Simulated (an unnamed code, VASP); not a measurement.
# BaBrCl in VASP and in the unnamed code

File INCAR:

```
SYSTEM = BaBrCl
ALGO = Normal
DIPOL = 0.5 0.5 0.287
EDIFF = 1E-6
ENCUT = 400
GGA = PE
GGA_COMPAT = .FALSE.
IDIPOL = 3
ISIF = 2
ISMEAR = 0
LASPH = .TRUE.
LCHARG = .FALSE.
LDIPOL = .TRUE.
LREAL = .FALSE.
LWAVE = .FALSE.
NBANDS = 19
NELM = 120
NELMDL = -8
PREC = Accurate
SIGMA = 0.01
```

KPOINTS

```
k-points
0
G
  6 6 1
  0 0 0
```

Contents of POSCAR:

```
BaBrCl
1.0
    4.8622456534      0.0000000000      0.0000000000
   -2.4311228267      4.2108282553      0.0000000000
    0.0000000000      0.0000000000     31.3684605328
Ba Cl Br
1 1 1
Direct
    0.0000000000      0.0000000000      0.2898013720
    0.3333333333      0.6666666667      0.3317559633
    0.6666666667      0.3333333333      0.2391798364
```

Input for the unnamed code:

```yaml
crystal:
  lattice:
    - [4.8622456534, 0.0, 0.0]
    - [-2.4311228267, 4.2108282553, 0.0]
    - [0.0, 0.0, 31.3684605328]
  atoms:
    - { symbol: Ba, position: [0.0, 0.0, 0.289801372] }
    - { symbol: Cl, position: [0.3333333333, 0.6666666667, 0.3317559633] }
    - { symbol: Br, position: [0.6666666667, 0.3333333333, 0.2391798364] }
  periodic: [true, true, false]
kpoints:
  mp_grid: { grid: [6, 6, 1] }
  band_path:
    path:
      - [0.0, 0.0, 0.0]
      - [0.5, 0.0, 0.0]
      - [0.3333333333, 0.3333333333, 0.0]
      - [0.166667, 0.166667, 0.0]
    npoints: 1
hamiltonian:
  xc: pbe
scf:
  occupations: { method: fixed }
  n_extra_bands: 4
output:
  forces: true
  stress: true
  eigenvalues: true
```

Alike in both runs: task single point; functional PBE; k mesh 6 × 6 × 1; no spin polarisation.

|  | VASP | unnamed code |
| --- | --- | --- |
| version | VASP 6.6.1 | unnamed code |
| potentials or method | VASP PAW PBE potentials, release 64 (Ba_sv, Cl, Br) | plane waves, PAW |
| plane-wave cutoff (eV) | 400 | 420 |
| occupations | gaussian, width 0.01 eV | fixed |
| valence electrons in the cell | 24 | 24 |

VASP gave:

```
gap on the k mesh at the Fermi level (eV) : 5.22
rms of the force components (eV/Å)        : 0.048
```

Q: What did the unnamed code give for the same quantities?

A: gap on the k mesh at the Fermi level (eV): 5.25; rms of the force components (eV/Å): 0.017.

Atom by atom the forces differ by 0.031 eV/Å (rms over components).

Neither program's run includes spin-orbit coupling.

Cost of the runs:

- unnamed code: 6.1 s of wall time on 2 threads of an Arm Neoverse V2, started by `dft run input.yaml --threads 2 --pin off --max-ram 2764MiB --backend cpu --events-out ev --progress --plain --runs-dir out`.

Each run was timed once on a shared host, so it is rough. A run may also have computed things that aren't shown. The unnamed code was a development build. These times show the scale of the cost.
